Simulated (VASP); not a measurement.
Runs of VASP 6.6.1 on MnSi. It takes space group P2_13 (No. 198, cubic). The conventional cell has a = 4.558 Å, b = 4.558 Å, c = 4.558 Å, α = 90.00°, β = 90.00°, γ = 90.00°. Mn (site symmetry 3) has 7 Si at 2.31 to 2.54 Å and 6 Mn at 2.80 Å within 3.1 Å. Within 3.1 Å of Si (site symmetry 3) lie 7 Mn at 2.31 to 2.54 Å and 6 Si at 2.82 Å. 

```tsv
potentials or basis	spin	fixed moment (μB)	cutoff (eV)	pressure (GPa)	moment (μB)	largest force (eV/Å)
VASP PAW PBE potentials, release 64 (Mn_pv, Si)	collinear, ferromagnetic start	6.0	520	2.0	6.00	0.36
VASP PAW PBE potentials, release 64 (Mn_pv, Si)	collinear, ferromagnetic start	16.0	520	53.9	16.00	1.47
VASP PAW PBE potentials, release 64 (Mn_sv, Si)	collinear, ferromagnetic start	8.0	680	(a)	8.00	0.14
VASP PAW PBE potentials, release 64 (Mn_pv, Si)	collinear, ferromagnetic start	10.0	520	(b)	10.00	0.51
VASP PAW PBE potentials, release 64 (Mn_pv, Si)	collinear, zero start	0.0	520	-8.5	0.00	0.31
VASP PAW PBE potentials, release 64 (Mn_pv, Si)	collinear, ferromagnetic start	-	520	19.0	10.23	0.56
```

Alike in all rows: task single point; level PBE+U; Mn d U = 3.9 eV; cell as given; k mesh 5 × 5 × 5; smearing gaussian 0.05 eV.

Estimate the missing entries.

(a) 8.3; (b) 17.9.

Caveats: the U is typed as a test and isn't derived for this compound; the total moment is fixed, so each spin has its own Fermi level and the state may be an excited one (at least some runs); the cell stands under pressure (at least some runs); forces of over 1 eV/Å act on the atoms, so gaps and moduli don't describe the material at rest (at least some runs); the cell stands under tension (at least some runs); the total moment is fixed, so each spin has its own Fermi level (at least some runs).

The runs don't all hold the same shells in valence.

Time and hardware: 6 timed runs behind this (PBE+U single point; inputs of 8 atoms) needed 79 s to 3.8 min of wall time each (median 1.8 min), on one MPI rank of AMD EPYC 7R43 (Zen 3) or Intel Xeon 8481C. Launch command: `mpirun -np 1 vasp_std > vasp.out`. The hosts were shared with other jobs.
